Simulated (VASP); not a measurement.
# BaTiO3 (P4mm) in VASP: single point with r2SCAN

Aim: the single point of BaTiO3 with r2SCAN.

Program: VASP 6.6.1. These are calculated values, not measurements. Logs are shortened: lines on timing, memory, paths and dates and some standing lists are left out, and cuts for length are marked.

## (1) The cell of the first run

Symmetry: P4mm, No. 99, tetragonal system. The conventional cell has a = 3.979 Å, b = 3.979 Å, c = 4.180 Å, α = 90.00°, β = 90.00°, γ = 90.00°. Ba (site symmetry 4mm) has 12 O at 2.80 to 2.97 Å and 8 Ti at 3.46 to 3.55 Å within 3.7 Å. Ti (site symmetry 4mm) has 6 O at 1.81 to 2.37 Å within 2.4 Å. O (site symmetry 4mm) has 2 Ti at 1.81 to 2.37 Å within 2.4 Å. Within 2.6 Å of O (site symmetry 2mm) lie 2 Ti at 2.00 Å.

## (2) Single point, r2SCAN (13.24 Å³/atom)

Input file POSCAR:

```
BaTiO3
1.0
    3.9792788192      0.0000000000      0.0000000000
    0.0000000000      3.9792788192      0.0000000000
    0.0000000000      0.0000000000      4.1799308623
Ba Ti O
1 1 3
Direct
    0.0000000000      0.0000000000     -0.0083211017
    0.5000000000      0.5000000000      0.4730201468
    0.5000000000      0.5000000000      0.0405128427
    0.5000000000      0.0000000000      0.5188940562
    0.0000000000      0.5000000000      0.5188940562
```

Input file INCAR.step1:

```
PREC = Accurate
ENCUT = 1480
ISMEAR = 0
SIGMA = 0.05
LREAL = False
LASPH = True
NELM = 120
NBANDS = 28
GGA = PE
ALGO = Normal
EDIFF = 1E-5
LWAVE = True
LCHARG = False
GGA_COMPAT = False
```

Input file INCAR.step2:

```
PREC = Accurate
ENCUT = 1480
EDIFF = 1E-6
ISMEAR = 0
SIGMA = 0.05
LREAL = False
LASPH = True
NELM = 120
ALGO = Normal
ISIF = 2
LWAVE = False
LCHARG = False
METAGGA = R2SCAN
LMIXTAU = True
NBANDS = 28
ISTART = 1
GGA_COMPAT = False
```

Input file KPOINTS:

```
Automatic mesh
0
Gamma
  6 6 6
```

Potentials or basis: VASP PAW PBE potentials, release 64 (Ba_sv, Ti_sv, O_h).

The run is started by

```
$ cat potpaw_PBE.64/Ba_sv/POTCAR potpaw_PBE.64/Ti_sv/POTCAR potpaw_PBE.64/O_h/POTCAR > POTCAR
$ cp INCAR.step1 INCAR
$ mpirun -np 1 vasp_std > vasp.out
$ cp INCAR.step2 INCAR
$ mpirun -np 1 vasp_std > vasp.out
```

OUTCAR:

```text
PREC = Accurate
   ENCUT = 1480
   EDIFF = 1E-6
   ISMEAR = 0
   LREAL = False
   LASPH = True
   NELM = 120
   ISIF = 2
   METAGGA = R2SCAN
   ISTART = 1

 ion  position               nearest neighbor table
   1  0.000  0.000  0.992-   4 2.80   5 2.80   5 2.80   4 2.80   3 2.82   3 2.82   3 2.82   3 2.82
                             4 2.97   5 2.97   5 2.97   4 2.97   2 3.46   2 3.46   2 3.46   2 3.46
   2  0.500  0.500  0.473-   3 1.81   4 2.00   5 2.00   4 2.00   5 2.00   1 3.46   1 3.46   1 3.46
                             1 3.46   1 3.55   1 3.55   1 3.55   1 3.55
   3  0.500  0.500  0.041-   2 1.81   1 2.82   1 2.82   1 2.82   1 2.82
   4  0.500  0.000  0.519-   2 2.00   2 2.00   1 2.80   1 2.80   1 2.97   1 2.97
   5  0.000  0.500  0.519-   2 2.00   2 2.00   1 2.80   1 2.80   1 2.97   1 2.97

  LATTYP: Found a simple tetragonal cell.
 ALAT       =     3.9792788192
 C/A-ratio  =     1.0504242231

  Lattice vectors:

 A1 = (   3.9792788192,   0.0000000000,   0.0000000000)
 A2 = (   0.0000000000,   3.9792788192,   0.0000000000)
 A3 = (   0.0000000000,   0.0000000000,   4.1799308623)

Analysis of symmetry for initial positions (statically):
=====================================================================
 Subroutine PRICEL returns:
 Original cell was already a primitive cell.

 Routine SETGRP: Setting up the symmetry group for a
 simple tetragonal supercell.

 Subroutine GETGRP returns: Found  8 space group operations
 (whereof  8 operations were pure point group operations)
 out of a pool of 16 trial point group operations.

The static configuration has the point symmetry C_4v.

Analysis of symmetry for dynamics (positions and initial velocities):
=====================================================================
 Subroutine PRICEL returns:
 Original cell was already a primitive cell.

 Routine SETGRP: Setting up the symmetry group for a
 simple tetragonal supercell.

 Subroutine GETGRP returns: Found  8 space group operations
 (whereof  8 operations were pure point group operations)
 out of a pool of 16 trial point group operations.

The dynamic configuration has the point symmetry C_4v.

 Subroutine INISYM returns: Found  8 space group operations
 (whereof  8 operations are pure point group operations),
 and found     1 'primitive' translations

----------------------------------------------------------------------------------------

                                     Primitive cell

  volume of cell :      66.1878

  direct lattice vectors                    reciprocal lattice vectors
     3.979278819  0.000000000  0.000000000     0.251301818  0.000000000  0.000000000
     0.000000000  3.979278819  0.000000000     0.000000000  0.251301818  0.000000000
     0.000000000  0.000000000  4.179930862     0.000000000  0.000000000  0.239238407

  length of vectors
     3.979278819  3.979278819  4.179930862     0.251301818  0.251301818  0.239238407

  position of ions in fractional coordinates (direct lattice)
     0.000000000  0.000000000  0.991678898
     0.500000000  0.500000000  0.473020147
     0.500000000  0.500000000  0.040512843
     0.500000000  0.000000000  0.518894056
     0.000000000  0.500000000  0.518894056

  ion indices of the primitive-cell ions
   primitive index   ion index
                 1           1
                 2           2
                 3           3
                 4           4
                 5           5

----------------------------------------------------------------------------------------

 KPOINTS: Automatic mesh

Automatic generation of k-mesh.
 Grid dimensions read from file:
 generate k-points for:    6    6    6

 Generating k-lattice:

  Cartesian coordinates                     Fractional coordinates (reciprocal lattice)
     0.041883636  0.000000000  0.000000000     0.166666667  0.000000000  0.000000000
     0.000000000  0.041883636  0.000000000     0.000000000  0.166666667  0.000000000
     0.000000000  0.000000000  0.039873068     0.000000000  0.000000000  0.166666667

  Length of vectors
     0.041883636  0.041883636  0.039873068

  Shift w.r.t. Gamma in fractional coordinates (k-lattice)
     0.000000000  0.000000000  0.000000000

 Subroutine IBZKPT returns following result:
 ===========================================

 Found     40 irreducible k-points:

 Following reciprocal coordinates:
            Coordinates               Weight
  0.000000  0.000000  0.000000      1.000000
  0.166667  0.000000  0.000000      4.000000
  0.333333  0.000000  0.000000      4.000000
  0.500000  0.000000  0.000000      2.000000
  0.166667  0.166667  0.000000      4.000000
  0.333333  0.166667  0.000000      8.000000
[... 16 lines left out ...]
  0.333333  0.000000  0.333333      8.000000
  0.500000  0.000000  0.333333      4.000000
 [... further k-points ...]
   k-points           NKPTS =     40   k-points in BZ     NKDIM =     40   number of bands    NBANDS=     28
   number of dos      NEDOS =    301   number of ions     NIONS =      5
   total plane-waves  NPLWV = 135000
   dimension x,y,z NGX =    50 NGY =   50 NGZ =   54
   dimension x,y,z NGXF=   100 NGYF=  100 NGZF=  108
   ions per type =               1   1   3
   NGX,Y,Z   is equivalent  to a cutoff of  20.89, 20.89, 21.48 a.u.
   NGXF,Y,Z  is equivalent  to a cutoff of  41.78, 41.78, 42.95 a.u.
 SYSTEM =  unknown system
   PREC   = accura    normal or accurate (medium, high low for compatibility)
   ISTART =      1    job   : 0-new  1-cont  2-samecut
   ICHARG =      0    charge: 1-file 2-atom 10-const
   ISPIN  =      1    spin polarized calculation?
   LNONCOLLINEAR =      F non collinear calculations
   LSORBIT =      F    spin-orbit coupling
   LASPH  =      T    aspherical Exc in radial PAW
   ENCUT  = 1480.0 eV 108.78 Ry   10.43 a.u.  12.48 12.48 13.11*2*pi/ulx,y,z
   NELM   =    120;   NELMIN=  2; NELMDL=  0     # of ELM steps
   EDIFF  = 0.1E-05   stopping-criterion for ELM
   LREAL  =      F    real-space projection
   EDIFFG = 0.1E-04   stopping-criterion for IOM
   NSW    =      0    number of steps for IOM
   IBRION =     -1    ionic relax: 0-MD 1-quasi-New 2-CG
   NFREE  =      0    steps in history (QN), initial steepest desc. (CG)
   ISIF   =      2    stress and relaxation
   ISYM   =      2    0-nonsym 1-usesym 2-fastsym
   POTIM  = 0.5000    time-step for ionic-motion
   TEBEG  =    0.0;   TEEND  =   0.0 temperature during run
   PSTRESS=    0.0 pullay stress
   NELECT =      40.0000    total number of electrons
   NUPDOWN=      -1.0000    fix difference up-down
   EMIN   =  10.00;   EMAX   =-10.00  energy-range for DOS
   EFERMI =   0.00;   METHOD = LEGACY
   ISMEAR =     0;   SIGMA  =   0.05  broadening in eV -4-tet -1-fermi 0-gaus
   EFERMI_NEDOS =   21; number of points for ismear=-14 and -15
   IALGO  =     38    algorithm
   IMIX   =      4    mixing-type and parameters
     AMIX     =   0.40;   BMIX     =  1.00
     AMIX_MAG =   1.60;   BMIX_MAG =  1.00
  volume/ion in A,a.u.               =      13.24        89.33
  Fermi-wavevector in a.u.,A,eV,Ry     =   1.384105  2.615578 26.065297  1.915745
  Thomas-Fermi vector in A             =   2.508640
   LORBIT       =      0    0 simple, 1 ext, 2 COOP (PROOUT), +10 PAW based schemes
   METAGGA = R2SCAN    functional components
   LHFCALC =     F    Hartree Fock is set to
   AEXX    =    0.0000 exact exchange contribution
   IVDW    =     0    specifies the selected vdW correction
   LEPSILON=     F    determine dielectric tensor
   LRPA    =     F    only Hartree local field effects (RPA)
 non-spin polarized calculation
 Gauss-broadening in eV      SIGMA  =   0.05
  energy-cutoff  :     1480.00
  volume of cell :       66.19
 maximum number of plane-waves:      8626
 NGX is ok and might be reduce to    50

 number of electron      39.9999999 magnetization

 Free energy of the ion-electron system (eV)
  ---------------------------------------------------
  ext. energy  EPLUGINS =         0.00000000
  ---------------------------------------------------
  free energy    TOTEN  =       -74.30846230 eV

  energy without entropy =      -74.30846230  energy(sigma->0) =      -74.30846230

 E-fermi :   4.2590     XC(G=0): -11.7165

 val. band max:        3.8454356767   @ k =   0.5000   0.5000   0.5000
 cond. band min:       6.0534610272   @ k =   0.0000   0.0000   0.0000
 fundamental gap:      2.2080253504
 Fermi energy:         4.2590090265

 k-point     1 :       0.0000    0.0000    0.0000
  band No.  band energies     occupation
      1     -55.0001      2.00000
      2     -30.2924      2.00000
      3     -30.1454      2.00000
      4     -30.1454      2.00000
      5     -21.9820      2.00000
      6     -14.1553      2.00000
[... 20 lines left out ...]
     27       9.4640      0.00000
     28      11.4904      0.00000

 k-point     2 :       0.1667    0.0000    0.0000
  band No.  band energies     occupation
      1     -54.9998      2.00000
      2     -30.2918      2.00000
      3     -30.1607      2.00000
      4     -30.1449      2.00000
      5     -21.9522      2.00000
      6     -14.1715      2.00000
[... 20 lines left out ...]
     27       9.9706      0.00000
     28      12.1403      0.00000

 k-point     3 :       0.3333    0.0000    0.0000
  band No.  band energies     occupation
      1     -54.9992      2.00000
      2     -30.2906      2.00000
      3     -30.1911      2.00000
      4     -30.1438      2.00000
      5     -21.8912      2.00000
      6     -14.2799      2.00000
[... 20 lines left out ...]
     27      11.0974      0.00000
     28      12.4206      0.00000

 k-point     4 :       0.5000    0.0000    0.0000
  band No.  band energies     occupation
      1     -54.9989      2.00000
      2     -30.2900      2.00000
      3     -30.2061      2.00000
      4     -30.1433      2.00000
      5     -21.8601      2.00000
      6     -14.3540      2.00000
[... 578 lines left out ...]
     27      11.3864      0.00000
     28      12.8638      0.00000

 k-point    23 :       0.3333    0.0000    0.3333
  band No.  band energies     occupation
      1     -54.9988      2.00000
      2     -30.3155      2.00000
      3     -30.1896      2.00000
      4     -30.1430      2.00000
      5     -21.8475      2.00000
      6     -14.0154      2.00000
[... 20 lines left out ...]
     27      12.3468      0.00000
     28      12.7986      0.00000

 k-point    24 :       0.5000    0.0000    0.3333
  band No.  band energies     occupation
      1     -54.9985      2.00000
      2     -30.3147      2.00000
      3     -30.2045      2.00000
      4     -30.1425      2.00000
      5     -21.8233      2.00000
      6     -14.0028      2.00000
[... 20 lines left out ...]
     27      12.1980      0.00000
     28      13.5318      0.00000

 [... further k-points ...]

------------------------ aborting loop because EDIFF is reached ----------------------------------------

  FORCE on cell =-STRESS in cart. coord.  units (eV):
  Direction    XX          YY          ZZ          XY          YZ          ZX
  --------------------------------------------------------------------------------------
  -------------------------------------------------------------------------------------
  Total       -0.1656877     -0.1656877     -0.1054855      0.0000000     -0.0000000      0.0000000
  in kB       -4.0107264     -4.0107264     -2.5534396      0.0000000     -0.0000000      0.0000000
  external PRESSURE =      -3.5249642 kB  Pullay stress =       0.0000000 kB

 VOLUME and BASIS-vectors are now :
 -----------------------------------------------------------------------------
  energy-cutoff  :     1480.00
  volume of cell :       66.19
      direct lattice vectors                 reciprocal lattice vectors
     3.979278819  0.000000000  0.000000000     0.251301818  0.000000000  0.000000000
     0.000000000  3.979278819  0.000000000     0.000000000  0.251301818  0.000000000
     0.000000000  0.000000000  4.179930862     0.000000000  0.000000000  0.239238407

 POSITION                                       TOTAL-FORCE (eV/Angst)
 -----------------------------------------------------------------------------------
      0.00000      0.00000      4.14515        -0.000000      0.000000      0.037930
      1.98964      1.98964      1.97719        -0.000000     -0.000000      0.138560
      1.98964      1.98964      0.16934        -0.000000      0.000000     -0.140517
      1.98964      0.00000      2.16894        -0.000000      0.000000     -0.017986
      0.00000      1.98964      2.16894         0.000000      0.000000     -0.017986
 -----------------------------------------------------------------------------------
    total drift:                                0.000000      0.000000     -0.000669

  FREE ENERGIE OF THE ION-ELECTRON SYSTEM (eV)
  ---------------------------------------------------
  free  energy   TOTEN  =       -74.3084622973 eV

  energy  without entropy=      -74.3084622973  energy(sigma->0) =      -74.30846230
```

Run time: 10 min. Hardware: 1 thread of Intel Xeon 6975P-C (Granite Rapids), shared host; peak memory 0.64 GiB.

Results:

- Free energy: -74.3085 eV
- Pressure: -0.4 GPa
- Largest force: 0.141 eV/Å
- Band gap on the k mesh: 2.21 eV (least direct gap 2.77 eV)

Forces in eV/Å, atoms in the order of the input:
```
Ba   0.000  0.000  0.038
Ti   0.000  0.000  0.139
O    0.000  0.000 -0.141
O    0.000  0.000 -0.018
O    0.000  0.000 -0.018
```

Caveat: the PAW data sets were made with another functional, which shifts forces and pressure a little; spin-orbit coupling is left out, which moves the levels of the heavy elements. r2SCAN opens gaps a little over a GGA but as a rule still falls short of measured ones.
